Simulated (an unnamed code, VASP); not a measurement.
Two plane-wave programs on ZnO

```
CELL_PARAMETERS angstrom
3.27991 0.00000 0.00000
-1.63996 2.84049 0.00000
0.00000 0.00000 5.29405
ATOMIC_POSITIONS crystal
Zn 0.66667 0.33333 0.50061
Zn 0.33333 0.66667 0.00061
O 0.66667 0.33333 0.87970
O 0.33333 0.66667 0.37970
```

Alike in both runs: task single point; functional PBE; k mesh 3 × 3 × 2; occupations fermi-dirac, width 0.01 eV; no spin polarisation.

|  | VASP | unnamed code |
| --- | --- | --- |
| version | VASP 6.6.1 | unnamed code |
| potentials or method | VASP PAW PBE potentials, release 64 (Zn, O) | plane-wave PAW DFT |
| plane-wave cutoff (eV) | 600 | 420 |
| valence electrons in the cell | 36 | 36 |

VASP gave:

| Item | Value |
| --- | --- |
| gap on the k mesh at the Fermi level (eV) | 0.70 |
| rms of the force components (eV/Å) | 0.010 |

Question: What did the unnamed code give for the same quantities?

Answer: gap on the k mesh at the Fermi level (eV): 0.71; rms of the force components (eV/Å): 0.010.

Atom by atom the forces differ by 0.000 eV/Å (rms over components).

The k mesh is coarse, so the values compare programs but aren't converged.

How long it took:

|  | VASP | unnamed code |
| --- | --- | --- |
| wall time | not given | 0.54 s |
| run on | 1 core | 8 threads |
| processor | Intel Xeon 8259CL | Intel Xeon Platinum 8259CL (Skylake/Cascade Lake) |
| launch command | `mpirun -np 1 vasp_std > vasp.out` | `dft run input.yaml --threads 8 --pin off --max-ram 19783MiB --backend cpu --events-out ev --progress --plain --runs-dir out` |

Each time is that of a single run on a shared host, so it is rough. A time includes anything else that the run computed. The unnamed code was a development build. These times show the scale of the cost.
